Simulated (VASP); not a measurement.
AcSi2: single point with PBEsol

The system is AcSi2.

```
CELL_PARAMETERS angstrom
4.14978 0.00000 0.00000
-2.07489 3.59381 0.00000
0.00000 0.00000 4.57186
ATOMIC_POSITIONS crystal
Ac 0.00000 0.00000 0.00000
Si 0.33333 0.66667 0.50000
Si 0.66667 0.33333 0.50000
```

```
Program                : VASP 6.6.1
Task                   : single point
Functional             : PBEsol
Potentials or basis    : VASP PAW PBE potentials, release 64 (Ac, Si)
Cutoff                 : 520 eV
k mesh                 : 8 × 8 × 8
Occupations            : gaussian, width 0.05 eV
Spin                   : no spin polarisation
Dipole correction      : no
Further INCAR settings : ALGO = Normal; EDIFF = 1e-07; NBANDS = 16
```

The pressure is 0.2 GPa and the band gap on the k mesh is zero (an odd number of electrons rules out a gap without spin polarisation).

Stress tensor (GPa, compression positive):
```
0.30 0.00 0.00
0.00 0.30 0.00
0.00 0.00 0.11
```

Levels at points of the mesh, in eV from the Fermi level:
```csv
k point,band 8,band 9,band 10,band 11,band 12,band 13
"(0.00, 0.00, 0.00)",-2.12,-1.65,-1.47,1.05,1.05,3.50
"(0.50, 0.00, 0.00)",-3.07,-2.36,-0.02,1.76,1.84,2.91
"(0.00, 0.00, 0.50)",-2.58,-0.75,-0.50,-0.50,1.08,1.08
"(0.50, 0.00, 0.50)",-3.01,-1.41,-0.17,3.26,3.98,4.66
```

Wall time 25 s on 1 thread of Intel(R) Xeon(R) 6975P-C (Granite Rapids), on a shared host, peak memory 0.23 GiB.

Caveat: the PAW data sets were made with another functional, which shifts forces and pressure a little; spin-orbit coupling is left out, which moves the levels of the heavy elements; an odd number of electrons without spin polarisation forces a metal; a magnetic or distorted state may lie lower.
